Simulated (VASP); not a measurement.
# CsCaMo3 (Pm-3m) in VASP: single point with PBE

Aim: the single point of CsCaMo3 with PBE.

All numbers are computed with VASP 6.6.1; they aren't measurements. Logs are shortened: lines on timing, memory, paths and dates and some standing lists are left out, and cuts for length are marked.

### 1 The cell of the first run

Symmetry: Pm-3m, No. 221, cubic system. The conventional cell has a = 5.033 Å, b = 5.033 Å, c = 5.033 Å, α = 90.00°, β = 90.00°, γ = 90.00°. Within 4.7 Å of Cs (site symmetry m-3m) lie 12 Mo at 3.56 Å and 8 Ca at 4.36 Å. Ca (site symmetry m-3m) has 6 Mo at 2.52 Å within 3.3 Å. Mo (site symmetry 4/mmm) has 2 Ca at 2.52 Å within 3.3 Å.

### 2 Single point, PBE

The input, POSCAR:

```
CsCaMo3
1.0
    5.0325550000      0.0000000000      0.0000000000
    0.0000000000      5.0325550000      0.0000000000
    0.0000000000      0.0000000000      5.0325550000
Cs Ca Mo
1 1 3
Direct
    0.0000000000      0.0000000000      0.0000000000
    0.5000000000      0.5000000000      0.5000000000
    0.0000000000      0.5000000000      0.5000000000
    0.5000000000      0.0000000000      0.5000000000
    0.5000000000      0.5000000000      0.0000000000
```

The input, INCAR.step1:

```
PREC = Accurate
ENCUT = 400
EDIFF = 1E-6
ISMEAR = -1
SIGMA = 0.1
LREAL = F
LASPH = T
NELM = 120
ALGO = Normal
ISIF = 2
LWAVE = F
LCHARG = T
LMAXMIX = 4
GGA = PE
NBANDS = 38
GGA_COMPAT = F
NEDOS = 2001
LORBIT = 11
```

The input, KPOINTS.step1:

```
Automatic mesh
0
Gamma
  7 7 7
```

The input, INCAR.step2:

```
PREC = Accurate
ENCUT = 400
EDIFF = 1E-6
ISMEAR = -5
SIGMA = 0.1
LREAL = F
LASPH = T
NELM = 120
ALGO = Normal
ISIF = 2
LWAVE = F
LCHARG = F
LMAXMIX = 4
GGA = PE
LORBIT = 11
NBANDS = 38
NEDOS = 1001
ICHARG = 11
GGA_COMPAT = F
```

The input, KPOINTS.step2:

```
Automatic mesh
0
Gamma
  11 11 11
```

Potentials or basis: VASP PAW PBE potentials, release 64 (Cs_sv, Ca_sv, Mo_sv).

Launch:

```console
cat potpaw_PBE.64/Cs_sv/POTCAR potpaw_PBE.64/Ca_sv/POTCAR potpaw_PBE.64/Mo_sv/POTCAR > POTCAR
cp INCAR.step1 INCAR
cp KPOINTS.step1 KPOINTS
mpirun -np 1 vasp_std > vasp.out
cp INCAR.step2 INCAR
cp KPOINTS.step2 KPOINTS
mpirun -np 1 vasp_std > vasp.out
```

OUTCAR:

```text
PREC = Accurate
   ENCUT = 400
   EDIFF = 1E-6
   ISMEAR = -5
   LREAL = F
   LASPH = T
   NELM = 120
   ISIF = 2
   GGA = PE
   LORBIT = 11
   ICHARG = 11

 ion  position               nearest neighbor table
   1  0.000  0.000  0.000-
   2  0.500  0.500  0.500-   3 2.52   4 2.52   5 2.52   5 2.52   4 2.52   3 2.52
   3  0.000  0.500  0.500-   2 2.52   2 2.52
   4  0.500  0.000  0.500-   2 2.52   2 2.52
   5  0.500  0.500  0.000-   2 2.52   2 2.52

  LATTYP: Found a simple cubic cell.
 ALAT       =     5.0325550000

  Lattice vectors:

 A1 = (   5.0325550000,   0.0000000000,   0.0000000000)
 A2 = (   0.0000000000,   5.0325550000,   0.0000000000)
 A3 = (   0.0000000000,   0.0000000000,   5.0325550000)

Analysis of symmetry for initial positions (statically):
=====================================================================
 Subroutine PRICEL returns:
 Original cell was already a primitive cell.

 Routine SETGRP: Setting up the symmetry group for a
 simple cubic supercell.

 Subroutine GETGRP returns: Found 48 space group operations
 (whereof 48 operations were pure point group operations)
 out of a pool of 48 trial point group operations.

The static configuration has the point symmetry O_h .

Analysis of symmetry for dynamics (positions and initial velocities):
=====================================================================
 Subroutine PRICEL returns:
 Original cell was already a primitive cell.

 Routine SETGRP: Setting up the symmetry group for a
 simple cubic supercell.

 Subroutine GETGRP returns: Found 48 space group operations
 (whereof 48 operations were pure point group operations)
 out of a pool of 48 trial point group operations.

The dynamic configuration has the point symmetry O_h .

 Subroutine INISYM returns: Found 48 space group operations
 (whereof 48 operations are pure point group operations),
 and found     1 'primitive' translations

----------------------------------------------------------------------------------------

                                     Primitive cell

  volume of cell :     127.4576

  direct lattice vectors                    reciprocal lattice vectors
     5.032555000  0.000000000  0.000000000     0.198706224  0.000000000  0.000000000
     0.000000000  5.032555000  0.000000000     0.000000000  0.198706224  0.000000000
     0.000000000  0.000000000  5.032555000     0.000000000  0.000000000  0.198706224

  length of vectors
     5.032555000  5.032555000  5.032555000     0.198706224  0.198706224  0.198706224

  position of ions in fractional coordinates (direct lattice)
     0.000000000  0.000000000  0.000000000
     0.500000000  0.500000000  0.500000000
     0.000000000  0.500000000  0.500000000
     0.500000000  0.000000000  0.500000000
     0.500000000  0.500000000  0.000000000

  ion indices of the primitive-cell ions
   primitive index   ion index
                 1           1
                 2           2
                 3           3
                 4           4
                 5           5

----------------------------------------------------------------------------------------

 KPOINTS: Automatic mesh

Automatic generation of k-mesh.
 Grid dimensions read from file:
 generate k-points for:   11   11   11

 Generating k-lattice:

  Cartesian coordinates                     Fractional coordinates (reciprocal lattice)
     0.018064202  0.000000000  0.000000000     0.090909091  0.000000000  0.000000000
     0.000000000  0.018064202  0.000000000     0.000000000  0.090909091  0.000000000
     0.000000000  0.000000000  0.018064202     0.000000000  0.000000000  0.090909091

  Length of vectors
     0.018064202  0.018064202  0.018064202

  Shift w.r.t. Gamma in fractional coordinates (k-lattice)
     0.000000000  0.000000000  0.000000000

 TETIRR: Found    651 inequivalent tetrahedra from     7986

 Subroutine IBZKPT returns following result:
 ===========================================

 Found     56 irreducible k-points:

 Following reciprocal coordinates:
            Coordinates               Weight
  0.000000  0.000000  0.000000      1.000000
  0.090909  0.000000  0.000000      6.000000
  0.181818  0.000000  0.000000      6.000000
  0.272727  0.000000  0.000000      6.000000
  0.363636  0.000000  0.000000      6.000000
  0.454545  0.000000  0.000000      6.000000
[... 16 lines left out ...]
  0.181818  0.090909  0.090909     24.000000
  0.272727  0.090909  0.090909     24.000000
 [... further k-points ...]
   k-points           NKPTS =     56   k-points in BZ     NKDIM =     56   number of bands    NBANDS=     38
   number of dos      NEDOS =   1001   number of ions     NIONS =      5
   total plane-waves  NPLWV =  46656
   dimension x,y,z NGX =    36 NGY =   36 NGZ =   36
   dimension x,y,z NGXF=    72 NGYF=   72 NGZF=   72
   ions per type =               1   1   3
   NGX,Y,Z   is equivalent  to a cutoff of  11.89, 11.89, 11.89 a.u.
   NGXF,Y,Z  is equivalent  to a cutoff of  23.78, 23.78, 23.78 a.u.
 SYSTEM =  unknown system
   PREC   = accura    normal or accurate (medium, high low for compatibility)
   ISTART =      0    job   : 0-new  1-cont  2-samecut
   ICHARG =     11    charge: 1-file 2-atom 10-const
   ISPIN  =      1    spin polarized calculation?
   LNONCOLLINEAR =      F non collinear calculations
   LSORBIT =      F    spin-orbit coupling
   LASPH  =      T    aspherical Exc in radial PAW
   ENCUT  =  400.0 eV  29.40 Ry    5.42 a.u.   8.21  8.21  8.21*2*pi/ulx,y,z
   NELM   =    120;   NELMIN=  2; NELMDL=  0     # of ELM steps
   EDIFF  = 0.1E-05   stopping-criterion for ELM
   LREAL  =      F    real-space projection
   EDIFFG = 0.1E-04   stopping-criterion for IOM
   NSW    =      0    number of steps for IOM
   IBRION =     -1    ionic relax: 0-MD 1-quasi-New 2-CG
   NFREE  =      0    steps in history (QN), initial steepest desc. (CG)
   ISIF   =      2    stress and relaxation
   ISYM   =      2    0-nonsym 1-usesym 2-fastsym
   POTIM  = 0.5000    time-step for ionic-motion
   TEBEG  =    0.0;   TEEND  =   0.0 temperature during run
   PSTRESS=    0.0 pullay stress
   NELECT =      61.0000    total number of electrons
   NUPDOWN=      -1.0000    fix difference up-down
   EMIN   =  10.00;   EMAX   =-10.00  energy-range for DOS
   EFERMI =   0.00;   METHOD = LEGACY
   ISMEAR =    -5;   SIGMA  =   0.10  broadening in eV -4-tet -1-fermi 0-gaus
   EFERMI_NEDOS =   21; number of points for ismear=-14 and -15
   IALGO  =     38    algorithm
   IMIX   =      4    mixing-type and parameters
     AMIX     =   0.40;   BMIX     =  1.00
     AMIX_MAG =   1.60;   BMIX_MAG =  1.00
  volume/ion in A,a.u.               =      25.49       172.03
  Fermi-wavevector in a.u.,A,eV,Ry     =   1.280549  2.419887 22.310916  1.639806
  Thomas-Fermi vector in A             =   2.412971
   LORBIT       =     11    0 simple, 1 ext, 2 COOP (PROOUT), +10 PAW based schemes
   GGA     = PE    functional components
   LHFCALC =     F    Hartree Fock is set to
   AEXX    =    0.0000 exact exchange contribution
   IVDW    =     0    specifies the selected vdW correction
   LEPSILON=     F    determine dielectric tensor
   LRPA    =     F    only Hartree local field effects (RPA)
 non-spin polarized calculation
 Fermi weights with tetrahedron method with Bloechl corrections
  energy-cutoff  :      400.00
  volume of cell :      127.46
 maximum number of plane-waves:      2330
 NGX is ok and might be reduce to    36

 number of electron      60.9999989 magnetization

 Free energy of the ion-electron system (eV)
  ---------------------------------------------------
  ext. energy  EPLUGINS =         0.00000000
  ---------------------------------------------------
  free energy    TOTEN  =       -20.11573908 eV

  energy without entropy =      -20.11573908  energy(sigma->0) =      -20.11573908

 E-fermi :   5.3746     XC(G=0): -10.4253

 val. band max:        5.4365859288   @ k =   0.3636   0.3636   0.3636
 cond. band min:       5.3456022828   @ k =   0.2727   0.1818   0.1818
 fundamental gap:     -0.0909836460
 Fermi energy:         5.3746033471

 k-point     1 :       0.0000    0.0000    0.0000
  band No.  band energies     occupation
      1     -55.3490      2.00000
      2     -55.3355      2.00000
      3     -55.3355      2.00000
      4     -33.2528      2.00000
      5     -29.5185      2.00000
      6     -29.5185      2.00000
[... 30 lines left out ...]
     37       8.6269      0.00000
     38       8.6341      0.00000

 k-point     2 :       0.0909    0.0000    0.0000
  band No.  band energies     occupation
      1     -55.3488      2.00000
      2     -55.3357      2.00000
      3     -55.3355      2.00000
      4     -33.2576      2.00000
      5     -29.5174      2.00000
      6     -29.5174      2.00000
[... 30 lines left out ...]
     37       7.9579      0.00000
     38       8.6593      0.00000

 k-point     3 :       0.1818    0.0000    0.0000
  band No.  band energies     occupation
      1     -55.3481      2.00000
      2     -55.3364      2.00000
      3     -55.3355      2.00000
      4     -33.2704      2.00000
      5     -29.5141      2.00000
      6     -29.5141      2.00000
[... 30 lines left out ...]
     37       7.2617      0.00000
     38       8.6705      0.00000

 k-point     4 :       0.2727    0.0000    0.0000
  band No.  band energies     occupation
      1     -55.3470      2.00000
      2     -55.3375      2.00000
      3     -55.3355      2.00000
      4     -33.2869      2.00000
      5     -29.5096      2.00000
      6     -29.5096      2.00000
[... 30 lines left out ...]
     37       6.8467      0.00000
     38       8.6806      0.00000
[... 703 lines left out ...]
      4     -33.2672      2.00000
      5     -29.5125      2.00000
      6     -29.5120      2.00000
[... 30 lines left out ...]
     37       8.0908      0.00000
     38       8.1104      0.00000

 k-point    23 :       0.1818    0.0909    0.0909
  band No.  band energies     occupation
      1     -55.3476      2.00000
      2     -55.3365      2.00000
      3     -55.3358      2.00000
      4     -33.2799      2.00000
      5     -29.5098      2.00000
      6     -29.5091      2.00000
[... 30 lines left out ...]
     37       7.3702      0.00000
     38       8.1627      0.00000

 k-point    24 :       0.2727    0.0909    0.0909
  band No.  band energies     occupation
      1     -55.3466      2.00000
      2     -55.3375      2.00000
      3     -55.3358      2.00000
      4     -33.2964      2.00000
      5     -29.5062      2.00000
      6     -29.5048      2.00000
[... 30 lines left out ...]
     37       6.6909      0.00000
     38       8.1497      0.00000

 [... further k-points ...]

------------------------ aborting loop because EDIFF is reached ----------------------------------------

  FORCE on cell =-STRESS in cart. coord.  units (eV):
  Direction    XX          YY          ZZ          XY          YZ          ZX
  --------------------------------------------------------------------------------------
  -------------------------------------------------------------------------------------
  Total       -0.7559813     -0.7559813     -0.7559813     -0.0000000     -0.0000000     -0.0000000
  in kB       -9.5028970     -9.5028970     -9.5028970     -0.0000000     -0.0000000     -0.0000000
  external PRESSURE =      -9.5028970 kB  Pullay stress =       0.0000000 kB

 VOLUME and BASIS-vectors are now :
 -----------------------------------------------------------------------------
  energy-cutoff  :      400.00
  volume of cell :      127.46
      direct lattice vectors                 reciprocal lattice vectors
     5.032555000  0.000000000  0.000000000     0.198706224  0.000000000  0.000000000
     0.000000000  5.032555000  0.000000000     0.000000000  0.198706224  0.000000000
     0.000000000  0.000000000  5.032555000     0.000000000  0.000000000  0.198706224

 POSITION                                       TOTAL-FORCE (eV/Angst)
 -----------------------------------------------------------------------------------
      0.00000      0.00000      0.00000         0.000000      0.000000      0.000000
      2.51628      2.51628      2.51628         0.000000      0.000000      0.000000
      0.00000      2.51628      2.51628         0.000000      0.000000      0.000000
      2.51628      0.00000      2.51628         0.000000      0.000000      0.000000
      2.51628      2.51628      0.00000         0.000000      0.000000      0.000000
 -----------------------------------------------------------------------------------
    total drift:                                0.000000      0.000000      0.000000

  FREE ENERGIE OF THE ION-ELECTRON SYSTEM (eV)
  ---------------------------------------------------
  free  energy   TOTEN  =       -20.1157390813 eV

  energy  without entropy=      -20.1157390813  energy(sigma->0) =      -20.11573908

 total charge

# of ion       s       p       d       tot
------------------------------------------
    1        1.874   4.582   0.142   6.598
    2        2.151   5.807   0.908   8.866
    3        2.282   6.017   3.931  12.230
    4        2.282   6.017   3.931  12.230
    5        2.282   6.017   3.931  12.230
--------------------------------------------------
tot         10.870  28.441  12.843  52.155
```

Wall time 2.6 min (1 thread of Intel Xeon (Emerald Rapids), shared host); peak memory 0.31 GiB.

What came out:

```
Valence electrons inside the program's atomic spheres : Cs 6.60; Ca 8.87; Mo 12.23
```

Caveat: spin-orbit coupling is left out, which moves the levels of the heavy elements.
